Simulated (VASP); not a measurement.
Set up this calculation in VASP 6.6.1, as the native input.

```
Task                   : single point
Functional             : PBE
Potentials or basis    : VASP PAW PBE potentials, release 64 (N, Al, V_sv)
Cutoff                 : 520 eV
k mesh                 : 3 × 3 × 2, shifted
Occupations            : gaussian, width 0.1 eV
Spin                   : no spin polarisation
Dipole correction      : no
Further INCAR settings : LREAL = Auto; ALGO = Normal; EDIFF = 1e-07; NBANDS = 66; ISYM = 0
```

The structure of Al4VN5 lies in POSCAR:

```
Al4VN5
1.0
    2.0313223375      2.0314090760      4.0599960115
   -2.0318261560     -2.0315003425      4.0602935540
    6.1950565275     -4.1633919769      2.0297401608
N Al V
10 8 2
Direct
    0.9501363502      0.7491359600      0.6011221638
    0.8459647329      0.2491146978      0.8094831961
    0.3420386600      0.7491467556      0.8173079529
    0.7511643033      0.7491482231     -0.0009491251
    0.1491619475      0.7491443469      0.2032039558
    0.0543752435      0.2491583620      0.3927540796
    0.5583175199      0.7491673392      0.3849534532
    0.4501382413      0.2491440610      0.6011353505
    0.2507510322      0.2491731545     -0.0001090946
    0.6495476438      0.2491486189      0.2023779219
    0.0913470138      0.4918058347      0.8041523467
    0.6059752617      0.0063936444      0.8041507212
    0.9976064710     -0.0004545043      0.0033638054
    0.3997969665      0.9995737031      0.1988760320
    0.2943897428      0.4918664966      0.3980579794
    0.8090112459      1.0064204065      0.3981001176
    0.5005895007      0.4986601720      0.0033284348
    0.9027866046      0.4986975061      0.1988822663
    0.2318549424      0.9672222446      0.6011323565
    0.6684630878      0.5310824563      0.6011304706
```

These files were run (other wordings do the same):

INCAR

```
SYSTEM = Al4VN5
PREC = Accurate
ENCUT = 520
EDIFF = 1E-7
ISMEAR = 0
SIGMA = 0.1
LREAL = Auto
LASPH = .True.
NELM = 80
ALGO = Normal
ISIF = 2
LWAVE = .False.
LCHARG = .True.
GGA = PE
LELF = .True.
LVHAR = .True.
NBANDS = 66
ISYM = 0
```

KPOINTS

```
Automatic mesh
0
Gamma
  3 3 2
  0 0 0.5
```

Potentials or basis: VASP PAW PBE potentials, release 64 (N, Al, V_sv).

The run is started by

```sh
$ cat potpaw_PBE.64/N/POTCAR potpaw_PBE.64/Al/POTCAR potpaw_PBE.64/V_sv/POTCAR > POTCAR
$ mpirun -np 1 vasp_std > vasp.out
```

It gave:

```json
{"Pressure": "0.1 GPa", "Largest force": "0.073 eV/Å", "Band gap on the k mesh": "zero (band 50 reaches 11.72 eV, above the bottom of band 51 at 10.89 eV)"}
```

Caveat: the k points lie up to 0.47 Å⁻¹ apart; the run has no spin polarisation.

Run time: 3.4 min on 1 thread of Intel(R) Xeon(R) Platinum 8559C (Emerald Rapids), on a shared host, peak memory 0.3 GiB.
